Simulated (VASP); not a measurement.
# ZrAs2S2 (an interface model) in VASP: relaxation of the atoms with PBE+D3(BJ)

Aim: the relaxation of the atoms of ZrAs2S2 (an interface model) with PBE+D3(BJ).

Everything below comes from runs of VASP 6.6.1. Logs are shortened: lines on timing, memory, paths and dates and some standing lists are left out, and cuts for length are marked.

## (1) The cell of the first run

The cell holds layers of an interface, 5 atoms: a = 3.610 Å, b = 3.610 Å, c = 22.500 Å, α = 90.00°, β = 90.00°, γ = 120.00°.

## (2) Relaxation of the atoms, PBE+D3(BJ)

File INCAR:

```
PREC = Accurate ; ENCUT = 450
EDIFF = 1E-7 ; ISMEAR = 0
SIGMA = 0.04 ; LREAL = F
LASPH = T ; NELM = 120
ALGO = Normal ; ISIF = 2
LWAVE = F ; LCHARG = F
LDIPOL = T ; IDIPOL = 3
DIPOL = 0.5 0.5 0.493 ; GGA = PE
IVDW = 12 ; IBRION = 2
NSW = 90 ; EDIFFG = -0.006
GGA_COMPAT = F ; NELMIN = 4
NELMDL = -8
```

File KPOINTS:

```
regular mesh
0
Gamma
  12 12 1
```

File POSCAR:

```
ZrAs2S2
1.0
    3.6096708370      0.0000000000      0.0000000000
   -1.8048354185      3.1260666128      0.0000000000
    0.0000000000      0.0000000000     22.5000000000
S Zr As
2 1 2
Selective dynamics
Direct
    0.3333330000      0.6666670000      0.3333333333  F F T
    0.6666670000      0.3333330000      0.4622222222  T T T
    0.0000000000      0.0000000000      0.3977777778  T T T
    0.0000000000      0.0000000000      0.6044444444  F F T
    0.6666670000      0.3333330000      0.6666666667  T T T
```

Potentials or basis: VASP PAW PBE potentials, release 64 (S, Zr_sv, As).

The run is started by

```
$ cat potpaw_PBE.64/S/POTCAR potpaw_PBE.64/Zr_sv/POTCAR potpaw_PBE.64/As/POTCAR > POTCAR
$ mpirun -np 1 vasp_std > vasp.out
```

OUTCAR:

```text
PREC = Accurate
   ENCUT = 450
   EDIFF = 1E-7
   ISMEAR = 0
   LREAL = F
   LASPH = T
   NELM = 120
   ISIF = 2
   GGA = PE
   IVDW = 12
   IBRION = 2
   NSW = 90
   EDIFFG = -0.006
   NELMIN = 4
   NELMDL = -8
 IVDW          = 12

 ion  position               nearest neighbor table
   1  0.333  0.667  0.333-   3 2.54   3 2.54   3 2.54
   2  0.667  0.333  0.462-   3 2.54   3 2.54   3 2.54
   3  0.000  0.000  0.398-   2 2.54   1 2.54   2 2.54   1 2.54   2 2.54   1 2.54
   4  0.000  0.000  0.604-   5 2.51   5 2.51   5 2.51
   5  0.667  0.333  0.667-   4 2.51   4 2.51   4 2.51

  LATTYP: Found a hexagonal cell.
 ALAT       =     3.6096708370
 C/A-ratio  =     6.2332553344

  Lattice vectors:

 A1 = (   3.6096708370,   0.0000000000,   0.0000000000)
 A2 = (  -1.8048354185,   3.1260666128,   0.0000000000)
 A3 = (   0.0000000000,   0.0000000000,  22.5000000000)

Analysis of symmetry for initial positions (statically):
=====================================================================
 Subroutine PRICEL returns:
 Original cell was already a primitive cell.

 Routine SETGRP: Setting up the symmetry group for a
 hexagonal supercell.

 Subroutine GETGRP returns: Found  6 space group operations
 (whereof  6 operations were pure point group operations)
 out of a pool of 24 trial point group operations.

The static configuration has the point symmetry C_3v.

Analysis of symmetry for dynamics (positions and initial velocities):
=====================================================================
 Subroutine PRICEL returns:
 Original cell was already a primitive cell.

 Routine SETGRP: Setting up the symmetry group for a
 hexagonal supercell.

 Subroutine GETGRP returns: Found  6 space group operations
 (whereof  6 operations were pure point group operations)
 out of a pool of 24 trial point group operations.

The dynamic configuration has the point symmetry C_3v.

Analysis of constrained symmetry for selective dynamics:
=====================================================================
 Subroutine PRICEL returns:
 Original cell was already a primitive cell.

 Routine SETGRP: Setting up the symmetry group for a
 hexagonal supercell.

 Subroutine GETGRP returns: Found  6 space group operations
 (whereof  6 operations were pure point group operations)
 out of a pool of 24 trial point group operations.

The constrained configuration has the point symmetry C_3v.

 Subroutine INISYM returns: Found  6 space group operations
 (whereof  6 operations are pure point group operations),
 and found     1 'primitive' translations

----------------------------------------------------------------------------------------

                                     Primitive cell

  volume of cell :     253.8916

  direct lattice vectors                    reciprocal lattice vectors
     3.609670837  0.000000000  0.000000000     0.277033570  0.159945408  0.000000000
    -1.804835418  3.126066613  0.000000000     0.000000000  0.319890816  0.000000000
     0.000000000  0.000000000 22.500000000     0.000000000  0.000000000  0.044444444

  length of vectors
     3.609670837  3.609670810 22.500000000     0.319890814  0.319890816  0.044444444

  position of ions in fractional coordinates (direct lattice)
     0.333333000  0.666667000  0.333333333
     0.666667000  0.333333000  0.462222222
     0.000000000  0.000000000  0.397777778
     0.000000000  0.000000000  0.604444444
     0.666667000  0.333333000  0.666666667

  ion indices of the primitive-cell ions
   primitive index   ion index
                 1           1
                 2           2
                 3           3
                 4           4
                 5           5

----------------------------------------------------------------------------------------

 KPOINTS: regular mesh

Automatic generation of k-mesh.
 Grid dimensions read from file:
 generate k-points for:   12   12    1

 Generating k-lattice:

  Cartesian coordinates                     Fractional coordinates (reciprocal lattice)
     0.023086131  0.013328784  0.000000000     0.083333333  0.000000000  0.000000000
     0.000000000  0.026657568  0.000000000     0.000000000  0.083333333  0.000000000
     0.000000000  0.000000000  0.044444444     0.000000000  0.000000000  1.000000000

  Length of vectors
     0.026657568  0.026657568  0.044444444

  Shift w.r.t. Gamma in fractional coordinates (k-lattice)
     0.000000000  0.000000000  0.000000000

 Subroutine IBZKPT returns following result:
 ===========================================

 Found     19 irreducible k-points:

 Following reciprocal coordinates:
            Coordinates               Weight
  0.000000  0.000000  0.000000      1.000000
  0.083333 -0.000000  0.000000      6.000000
  0.166667 -0.000000  0.000000      6.000000
  0.250000  0.000000  0.000000      6.000000
  0.333333 -0.000000  0.000000      6.000000
  0.416667  0.000000  0.000000      6.000000
[... 11 lines left out ...]
  0.333333  0.250000  0.000000     12.000000
  0.333333  0.333333  0.000000      2.000000
   k-points           NKPTS =     19   k-points in BZ     NKDIM =     19   number of bands    NBANDS=     21
   number of dos      NEDOS =    301   number of ions     NIONS =      5
   total plane-waves  NPLWV = 125440
   dimension x,y,z NGX =    28 NGY =   28 NGZ =  160
   dimension x,y,z NGXF=    56 NGYF=   56 NGZF=  320
   ions per type =               2   1   2
   NGX,Y,Z   is equivalent  to a cutoff of  12.90, 12.90, 11.82 a.u.
   NGXF,Y,Z  is equivalent  to a cutoff of  25.79, 25.79, 23.64 a.u.
 SYSTEM =  unknown system
   PREC   = accura    normal or accurate (medium, high low for compatibility)
   ISTART =      0    job   : 0-new  1-cont  2-samecut
   ICHARG =      2    charge: 1-file 2-atom 10-const
   ISPIN  =      1    spin polarized calculation?
   LNONCOLLINEAR =      F non collinear calculations
   LSORBIT =      F    spin-orbit coupling
   LASPH  =      T    aspherical Exc in radial PAW
   ENCUT  =  450.0 eV  33.07 Ry    5.75 a.u.   6.24  6.24 38.92*2*pi/ulx,y,z
   NELM   =    120;   NELMIN=  4; NELMDL= -8     # of ELM steps
   EDIFF  = 0.1E-06   stopping-criterion for ELM
   LREAL  =      F    real-space projection
   EDIFFG = -.6E-02   stopping-criterion for IOM
   NSW    =     90    number of steps for IOM
   IBRION =      2    ionic relax: 0-MD 1-quasi-New 2-CG
   NFREE  =      1    steps in history (QN), initial steepest desc. (CG)
   ISIF   =      2    stress and relaxation
   ISYM   =      2    0-nonsym 1-usesym 2-fastsym
   POTIM  = 0.5000    time-step for ionic-motion
   TEBEG  =    0.0;   TEEND  =   0.0 temperature during run
   PSTRESS=    0.0 pullay stress
   NELECT =      34.0000    total number of electrons
   NUPDOWN=      -1.0000    fix difference up-down
   EMIN   =  10.00;   EMAX   =-10.00  energy-range for DOS
   EFERMI =   0.00;   METHOD = LEGACY
   ISMEAR =     0;   SIGMA  =   0.04  broadening in eV -4-tet -1-fermi 0-gaus
   EFERMI_NEDOS =   21; number of points for ismear=-14 and -15
   IALGO  =     38    algorithm
   IMIX   =      4    mixing-type and parameters
     AMIX     =   0.40;   BMIX     =  1.00
     AMIX_MAG =   1.60;   BMIX_MAG =  1.00
  volume/ion in A,a.u.               =      50.78       342.67
  Fermi-wavevector in a.u.,A,eV,Ry     =   0.837565  1.582768  9.544685  0.701515
  Thomas-Fermi vector in A             =   1.951475
   LORBIT       =      0    0 simple, 1 ext, 2 COOP (PROOUT), +10 PAW based schemes
   GGA     = PE    functional components
   LHFCALC =     F    Hartree Fock is set to
   AEXX    =    0.0000 exact exchange contribution
   IVDW    =    12    specifies the selected vdW correction
   LEPSILON=     F    determine dielectric tensor
   LRPA    =     F    only Hartree local field effects (RPA)
 conjugate gradient relaxation of ions
 non-spin polarized calculation
 Gauss-broadening in eV      SIGMA  =   0.04
  energy-cutoff  :      450.00
  volume of cell :      253.89
 maximum number of plane-waves:      5549
 NGX is ok and might be reduce to    28
   NGX = 13   NGY = 13   NGZ = 77

 dipolmoment           0.000000      0.000000      0.000022 electrons x Angstroem

--------------------------------------- Ionic step        1  -------------------------------------------

 number of electron      34.0000002 magnetization

 Free energy of the ion-electron system (eV)
  ---------------------------------------------------
  ext. energy  EPLUGINS =         0.00000000
  ---------------------------------------------------
  free energy    TOTEN  =       -30.71174964 eV

  energy without entropy =      -30.71174730  energy(sigma->0) =      -30.71174847

------------------------ aborting loop because EDIFF is reached ----------------------------------------

 Edisp (eV)   -1.42733

 E8    (eV) :    -0.6254
[... 114 lines left out ...]
  FREE ENERGIE OF THE ION-ELECTRON SYSTEM (eV)
  ---------------------------------------------------
  free  energy   TOTEN  =       -32.1497638857 eV

  energy  without entropy=      -32.1497615025  energy(sigma->0) =      -32.14976269

 vacuum level on the upper side and lower side of the slab       (xc-potential included)        -0.183        -0.003

[... ionic steps 4 to 22 ...]

--------------------------------------- Ionic step       23  -------------------------------------------

 number of electron      33.9999999 magnetization

------------------------ aborting loop because EDIFF is reached ----------------------------------------
[... 81 lines left out ...]
--------------------------------------- Ionic step       25  -------------------------------------------

 number of electron      33.9999999 magnetization

 dipolmoment           0.000000      0.000000     -0.010441 electrons x Angstroem

 Free energy of the ion-electron system (eV)
  ---------------------------------------------------
  ext. energy  EPLUGINS =         0.00000000
  ---------------------------------------------------
  free energy    TOTEN  =       -30.69509867 eV

  energy without entropy =      -30.69509749  energy(sigma->0) =      -30.69509808

 E-fermi :  -0.8046     XC(G=0):  -4.8070

 val. band max:       -0.9049530776   @ k =   0.0000   0.0000   0.0000
 cond. band min:      -0.7012771821   @ k =   0.5000   0.0000   0.0000
 fundamental gap:      0.2036758955
 Fermi energy:        -0.8045887263

 k-point     1 :       0.0000    0.0000    0.0000
  band No.  band energies     occupation
      1     -50.4925      2.00000
      2     -28.5735      2.00000
      3     -28.3999      2.00000
      4     -28.3999      2.00000
      5     -14.4027      2.00000
      6     -14.1932      2.00000
[... 445 lines left out ...]
     20       1.4289      0.00000
     21       1.5661      0.00000

------------------------ aborting loop because EDIFF is reached ----------------------------------------

 vacuum level on the upper side and lower side of the slab       (xc-potential included)        -0.110         0.057

 Edisp (eV)   -1.46322

 E8    (eV) :    -0.6417

  FORCE on cell =-STRESS in cart. coord.  units (eV):
  Direction    XX          YY          ZZ          XY          YZ          ZX
  --------------------------------------------------------------------------------------
  -------------------------------------------------------------------------------------
  Total       0.17860     0.17860    -0.01820     0.00000     0.00000     0.00000
  in kB       1.12706     1.12706    -0.11483     0.00000     0.00000     0.00000
  external pressure =        0.71 kB  Pullay stress =        0.00 kB
[... 20 lines left out ...]
  FREE ENERGIE OF THE ION-ELECTRON SYSTEM (eV)
  ---------------------------------------------------
  free  energy   TOTEN  =       -32.1583198282 eV

  energy  without entropy=      -32.1583186497  energy(sigma->0) =      -32.15831924

 reached required accuracy - stopping structural energy minimisation

 vacuum level on the upper side and lower side of the slab         4.468         4.640
```

Run time: 45 min. Hardware: 1 thread of AMD EPYC 7R13, shared host; peak memory 0.39 GiB.

What came out:

* Free energy: -32.1583 eV
* Energy gained by relaxing: 3.8 meV/atom
* Ionic steps: 25
* Band gap on the k mesh: 0.20 eV (least direct gap 0.92 eV)
* Dispersion energy per atom: -0.293 eV

The path:
```tsv
step	energy change (eV)	largest force on free atoms (eV/Å)	pressure (GPa)
1	0.0000	0.3841	0.36
2	-0.0088	0.1726	0.14
3	-0.0107	0.1067	-0.01
4	-0.0111	0.0581	-0.08
5	-0.0111	0.0621	-0.08
6	-0.0114	0.0608	-0.08
7	-0.0123	0.0569	-0.08
8	-0.0140	0.0490	-0.08
9	-0.0167	0.0565	-0.07
10	-0.0185	0.1003	-0.05
11	-0.0191	0.0328	0.03
12	-0.0191	0.0198	0.06
13	-0.0191	0.0187	0.06
14	-0.0192	0.0169	0.07
15	-0.0192	0.0172	0.07
16	-0.0192	0.0069	0.08
17	-0.0192	0.0098	0.08
18	-0.0192	0.0062	0.08
19	-0.0192	0.0160	0.08
20	-0.0192	0.0151	0.07
21	-0.0192	0.0118	0.07
22	-0.0192	0.0095	0.06
23	-0.0192	0.0078	0.06
24	-0.0192	0.0089	0.07
25	-0.0192	0.0059	0.07
```

Final structure:
```
CELL_PARAMETERS angstrom
3.60967 0.00000 0.00000
-1.80484 3.12607 0.00000
0.00000 0.00000 22.50000
ATOMIC_POSITIONS crystal
S 0.33333 0.66667 0.33614
S 0.66667 0.33333 0.46745
Zr 0.00000 0.00000 0.40172
As 0.00000 0.00000 0.59862
As 0.66667 0.33333 0.66051
```

Levels at points of the mesh, in eV from the valence-band top:
| k point | band 13 | band 14 | band 15 | band 16 | band 17 | band 18 | band 19 | band 20 | band 21 |
| --- | --- | --- | --- | --- | --- | --- | --- | --- | --- |
| (0.00, 0.00, 0.00) | -0.79 | -0.79 | -0.09 | 0.00 | 0.00 | 0.92 | 0.92 | 1.63 | 2.25 |
| (0.50, 0.00, 0.00) | -2.98 | -2.16 | -1.90 | -1.68 | -1.46 | 0.20 | 1.97 | 2.77 | 3.12 |
